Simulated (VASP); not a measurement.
# AlN (P6_3mc) in VASP: single point with PBE

Aim: the single point of AlN with PBE.

Everything below comes from runs of VASP 6.6.1. Logs are shortened: lines on timing, memory, paths and dates and some standing lists are left out, and cuts for length are marked.

## (1) The cell of the first run

The structure is hexagonal, space group P6_3mc (No. 186). The conventional cell has a = 3.113 Å, b = 3.113 Å, c = 4.981 Å, α = 90.00°, β = 90.00°, γ = 120.00°. Al (site symmetry 3m) has 4 N at 1.89 Å within 2.5 Å. N (site symmetry 3m) has 4 Al at 1.89 Å within 2.5 Å.

## (2) Single point, PBE

Input file INCAR:

```
SYSTEM = AlN
PREC = Accurate ; ENCUT = 600
EDIFF = 1E-6 ; ISMEAR = 0
SIGMA = 0.01 ; LREAL = .FALSE.
LASPH = .TRUE. ; NELM = 120
ALGO = Normal ; ISIF = 2
LWAVE = .FALSE. ; LCHARG = .FALSE.
GGA = PE ; NBANDS = 16
GGA_COMPAT = .FALSE.
```

Input file KPOINTS:

```
Automatic mesh
0
G
  12 12 4
  0 0 0
```

Input file POSCAR:

```
AlN
1.0
    3.1130000000      0.0000000000      0.0000000000
   -1.5565000000      2.6959370800      0.0000000000
    0.0000000000      0.0000000000      4.9810000000
Al N
2 2
Direct
    0.3333333340      0.6666666679      0.0000000000
    0.6666666660      0.3333333321      0.5000000000
    0.3333333340      0.6666666679      0.3800000000
    0.6666666660      0.3333333321      0.8800000000
```

Potentials or basis: VASP PAW PBE potentials, release 64 (Al, N).

On the command line:

```sh
$ cat potpaw_PBE.64/Al/POTCAR potpaw_PBE.64/N/POTCAR > POTCAR
$ mpirun -np 1 vasp_std > vasp.out
```

OUTCAR:

```text
SYSTEM = AlN
   PREC = Accurate
   ENCUT = 600
   EDIFF = 1E-6
   ISMEAR = 0
   LREAL = .FALSE.
   LASPH = .TRUE.
   NELM = 120
   ISIF = 2
   GGA = PE

 ion  position               nearest neighbor table
   1  0.333  0.667  0.000-   3 1.89   4 1.89   4 1.89   4 1.89   2 3.07   2 3.07   2 3.07   2 3.07
                             2 3.07   2 3.07
   2  0.667  0.333  0.500-   4 1.89   3 1.89   3 1.89   3 1.89   1 3.07   1 3.07   1 3.07   1 3.07
                             1 3.07   1 3.07
   3  0.333  0.667  0.380-   1 1.89   2 1.89   2 1.89   2 1.89
   4  0.667  0.333  0.880-   2 1.89   1 1.89   1 1.89   1 1.89

  LATTYP: Found a hexagonal cell.
 ALAT       =     3.1130000000
 C/A-ratio  =     1.6000642467

  Lattice vectors:

 A1 = (   3.1130000000,   0.0000000000,   0.0000000000)
 A2 = (  -1.5565000000,   2.6959370800,   0.0000000000)
 A3 = (   0.0000000000,   0.0000000000,   4.9810000000)

Analysis of symmetry for initial positions (statically):
=====================================================================
 Subroutine PRICEL returns:
 Original cell was already a primitive cell.

 Routine SETGRP: Setting up the symmetry group for a
 hexagonal supercell.

 Subroutine GETGRP returns: Found 12 space group operations
 (whereof  6 operations were pure point group operations)
 out of a pool of 24 trial point group operations.

The static configuration has the point symmetry C_3v.
 The point group associated with its full space group is C_6v.

Analysis of symmetry for dynamics (positions and initial velocities):
=====================================================================
 Subroutine PRICEL returns:
 Original cell was already a primitive cell.

 Routine SETGRP: Setting up the symmetry group for a
 hexagonal supercell.

 Subroutine GETGRP returns: Found 12 space group operations
 (whereof  6 operations were pure point group operations)
 out of a pool of 24 trial point group operations.

The dynamic configuration has the point symmetry C_3v.
 The point group associated with its full space group is C_6v.

 Subroutine INISYM returns: Found 12 space group operations
 (whereof  6 operations are pure point group operations),
 and found     1 'primitive' translations

----------------------------------------------------------------------------------------

                                     Primitive cell

  volume of cell :      41.8028

  direct lattice vectors                    reciprocal lattice vectors
     3.113000000  0.000000000  0.000000000     0.321233537  0.185464269  0.000000000
    -1.556500000  2.695937080  0.000000000     0.000000000  0.370928538  0.000000000
     0.000000000  0.000000000  4.981000000     0.000000000  0.000000000  0.200762899

  length of vectors
     3.113000000  3.112999998  4.981000000     0.370928538  0.370928538  0.200762899

  position of ions in fractional coordinates (direct lattice)
     0.333333334  0.666666668  0.000000000
     0.666666666  0.333333332  0.500000000
     0.333333334  0.666666668  0.380000000
     0.666666666  0.333333332  0.880000000

  ion indices of the primitive-cell ions
   primitive index   ion index
                 1           1
                 2           2
                 3           3
                 4           4

----------------------------------------------------------------------------------------

 KPOINTS: Automatic mesh

Automatic generation of k-mesh.
 Grid dimensions read from file:
 generate k-points for:   12   12    4

 Generating k-lattice:

  Cartesian coordinates                     Fractional coordinates (reciprocal lattice)
     0.026769461  0.015455356  0.000000000     0.083333333 -0.000000000  0.000000000
     0.000000000  0.030910712  0.000000000     0.000000000  0.083333333  0.000000000
     0.000000000  0.000000000  0.050190725     0.000000000  0.000000000  0.250000000

  Length of vectors
     0.030910711  0.030910712  0.050190725

  Shift w.r.t. Gamma in fractional coordinates (k-lattice)
     0.000000000  0.000000000  0.000000000

 Subroutine IBZKPT returns following result:
 ===========================================

 Found     57 irreducible k-points:

 Following reciprocal coordinates:
            Coordinates               Weight
  0.000000  0.000000  0.000000      1.000000
  0.083333  0.000000  0.000000      6.000000
  0.166667  0.000000  0.000000      6.000000
  0.250000  0.000000  0.000000      6.000000
  0.333333  0.000000  0.000000      6.000000
  0.416667  0.000000  0.000000      6.000000
[... 16 lines left out ...]
  0.250000  0.000000  0.250000     12.000000
  0.333333  0.000000  0.250000     12.000000
 [... further k-points ...]
   k-points           NKPTS =     57   k-points in BZ     NKDIM =     57   number of bands    NBANDS=     16
   number of dos      NEDOS =    301   number of ions     NIONS =      4
   total plane-waves  NPLWV =  31360
   dimension x,y,z NGX =    28 NGY =   28 NGZ =   40
   dimension x,y,z NGXF=    56 NGYF=   56 NGZF=   80
   ions per type =               2   2
   NGX,Y,Z   is equivalent  to a cutoff of  14.95, 14.95, 13.35 a.u.
   NGXF,Y,Z  is equivalent  to a cutoff of  29.91, 29.91, 26.70 a.u.
 SYSTEM =  AlN
   PREC   = accura    normal or accurate (medium, high low for compatibility)
   ISTART =      0    job   : 0-new  1-cont  2-samecut
   ICHARG =      2    charge: 1-file 2-atom 10-const
   ISPIN  =      1    spin polarized calculation?
   LNONCOLLINEAR =      F non collinear calculations
   LSORBIT =      F    spin-orbit coupling
   LASPH  =      T    aspherical Exc in radial PAW
   ENCUT  =  600.0 eV  44.10 Ry    6.64 a.u.   6.22  6.22  9.95*2*pi/ulx,y,z
   NELM   =    120;   NELMIN=  2; NELMDL= -5     # of ELM steps
   EDIFF  = 0.1E-05   stopping-criterion for ELM
   LREAL  =      F    real-space projection
   EDIFFG = 0.1E-04   stopping-criterion for IOM
   NSW    =      0    number of steps for IOM
   IBRION =     -1    ionic relax: 0-MD 1-quasi-New 2-CG
   NFREE  =      0    steps in history (QN), initial steepest desc. (CG)
   ISIF   =      2    stress and relaxation
   ISYM   =      2    0-nonsym 1-usesym 2-fastsym
   POTIM  = 0.5000    time-step for ionic-motion
   TEBEG  =    0.0;   TEEND  =   0.0 temperature during run
   PSTRESS=    0.0 pullay stress
   NELECT =      16.0000    total number of electrons
   NUPDOWN=      -1.0000    fix difference up-down
   EMIN   =  10.00;   EMAX   =-10.00  energy-range for DOS
   EFERMI =   0.00;   METHOD = LEGACY
   ISMEAR =     0;   SIGMA  =   0.01  broadening in eV -4-tet -1-fermi 0-gaus
   EFERMI_NEDOS =   21; number of points for ismear=-14 and -15
   IALGO  =     38    algorithm
   IMIX   =      4    mixing-type and parameters
     AMIX     =   0.40;   BMIX     =  1.00
     AMIX_MAG =   1.60;   BMIX_MAG =  1.00
  volume/ion in A,a.u.               =      10.45        70.52
  Fermi-wavevector in a.u.,A,eV,Ry     =   1.188629  2.246183 19.222843  1.412839
  Thomas-Fermi vector in A             =   2.324754
   LORBIT       =      0    0 simple, 1 ext, 2 COOP (PROOUT), +10 PAW based schemes
   GGA     = PE    functional components
   LHFCALC =     F    Hartree Fock is set to
   AEXX    =    0.0000 exact exchange contribution
   IVDW    =     0    specifies the selected vdW correction
   LEPSILON=     F    determine dielectric tensor
   LRPA    =     F    only Hartree local field effects (RPA)
 non-spin polarized calculation
 Gauss-broadening in eV      SIGMA  =   0.01
  energy-cutoff  :      600.00
  volume of cell :       41.80
 maximum number of plane-waves:      1412
 NGX is ok and might be reduce to    28

 number of electron      16.0000000 magnetization

 Free energy of the ion-electron system (eV)
  ---------------------------------------------------
  ext. energy  EPLUGINS =         0.00000000
  ---------------------------------------------------
  free energy    TOTEN  =       -29.77435585 eV

  energy without entropy =      -29.77435585  energy(sigma->0) =      -29.77435585

 E-fermi :   6.1799     XC(G=0): -10.9070

 val. band max:        6.1212273760   @ k =   0.0000   0.0000   0.0000
 cond. band min:      10.3450171046   @ k =   0.0000   0.0000   0.0000
 fundamental gap:      4.2237897286
 Fermi energy:         6.1798848247

 k-point     1 :       0.0000    0.0000    0.0000
  band No.  band energies     occupation
      1      -9.0383      2.00000
      2      -6.8900      2.00000
      3       0.1482      2.00000
      4       5.2895      2.00000
      5       5.2895      2.00000
      6       5.9416      2.00000
[... 8 lines left out ...]
     15      19.2857      0.00000
     16      19.2857      0.00000

 k-point     2 :       0.0833    0.0000    0.0000
  band No.  band energies     occupation
      1      -8.9498      2.00000
      2      -6.8401      2.00000
      3       0.2533      2.00000
      4       4.8765      2.00000
      5       5.1723      2.00000
      6       5.5272      2.00000
[... 8 lines left out ...]
     15      19.3387      0.00000
     16      19.3516      0.00000

 k-point     3 :       0.1667    0.0000    0.0000
  band No.  band energies     occupation
      1      -8.6922      2.00000
      2      -6.7036      2.00000
      3       0.5633      2.00000
      4       3.8704      2.00000
      5       4.6525      2.00000
      6       4.8972      2.00000
[... 8 lines left out ...]
     15      18.5085      0.00000
     16      18.9258      0.00000

 k-point     4 :       0.2500    0.0000    0.0000
  band No.  band energies     occupation
      1      -8.2912      2.00000
      2      -6.5233      2.00000
      3       1.0596      2.00000
      4       2.6974      2.00000
      5       3.6907      2.00000
      6       4.5815      2.00000
[... 8 lines left out ...]
     15      18.2588      0.00000
     16      19.4251      0.00000
[... 324 lines left out ...]
 k-point    22 :       0.1667    0.0000    0.2500
  band No.  band energies     occupation
      1      -8.4667      2.00000
      2      -7.0911      2.00000
      3       1.2060      2.00000
      4       3.8815      2.00000
      5       4.2857      2.00000
      6       5.0236      2.00000
[... 8 lines left out ...]
     15      18.6032      0.00000
     16      18.9829      0.00000

 k-point    23 :       0.2500    0.0000    0.2500
  band No.  band energies     occupation
      1      -8.0822      2.00000
      2      -6.8505      2.00000
      3       1.3734      2.00000
      4       2.8907      2.00000
      5       3.4958      2.00000
      6       4.7284      2.00000
[... 8 lines left out ...]
     15      18.5302      0.00000
     16      19.4791      0.00000

 k-point    24 :       0.3333    0.0000    0.2500
  band No.  band energies     occupation
      1      -7.6178      2.00000
      2      -6.6148      2.00000
      3       1.1489      2.00000
      4       2.0959      2.00000
      5       3.1465      2.00000
      6       4.4681      2.00000
[... 8 lines left out ...]
     15      18.5194      0.00000
     16      20.2821      0.00000

 [... further k-points ...]

------------------------ aborting loop because EDIFF is reached ----------------------------------------

  FORCE on cell =-STRESS in cart. coord.  units (eV):
  Direction    XX          YY          ZZ          XY          YZ          ZX
  --------------------------------------------------------------------------------------
  -------------------------------------------------------------------------------------
  Total        0.7285506      0.7285506      1.1599592      0.0000000     -0.0000000      0.0000000
  in kB       27.9231809     27.9231808     44.4577914      0.0000000     -0.0000000      0.0000000
  external PRESSURE =      33.4347177 kB  Pullay stress =       0.0000000 kB

 VOLUME and BASIS-vectors are now :
 -----------------------------------------------------------------------------
  energy-cutoff  :      600.00
  volume of cell :       41.80
      direct lattice vectors                 reciprocal lattice vectors
     3.113000000  0.000000000  0.000000000     0.321233537  0.185464269  0.000000000
    -1.556500000  2.695937080  0.000000000     0.000000000  0.370928538  0.000000000
     0.000000000  0.000000000  4.981000000     0.000000000  0.000000000  0.200762899

 POSITION                                       TOTAL-FORCE (eV/Angst)
 -----------------------------------------------------------------------------------
      0.00000      1.79729      0.00000         0.000000     -0.000000     -0.128922
      1.55650      0.89865      2.49050         0.000000     -0.000000     -0.128922
      0.00000      1.79729      1.89278        -0.000000     -0.000000      0.128922
      1.55650      0.89865      4.38328        -0.000000      0.000000      0.128922
 -----------------------------------------------------------------------------------
    total drift:                                0.000000      0.000000      0.000397

  FREE ENERGIE OF THE ION-ELECTRON SYSTEM (eV)
  ---------------------------------------------------
  free  energy   TOTEN  =       -29.7743558512 eV

  energy  without entropy=      -29.7743558512  energy(sigma->0) =      -29.77435585
```

Wall time 46 s (1 thread of Intel Xeon 8481C, shared host); peak memory 0.19 GiB.

Results:

```yaml
Free_energy: -29.7744 eV
Pressure: 3.3 GPa
Largest_force: 0.129 eV/Å
Band_gap_on_the_k_mesh: 4.22 eV
```

Forces in eV/Å, atoms in the order of the input:
```
Al   0.000  0.000 -0.129
Al   0.000  0.000 -0.129
N    0.000  0.000  0.129
N    0.000  0.000  0.129
```

Stress tensor (GPa, compression positive):
```
2.79 0.00 0.00
0.00 2.79 0.00
0.00 0.00 4.45
```

Caveat: the cell stands under pressure. A k mesh can miss the band edges.
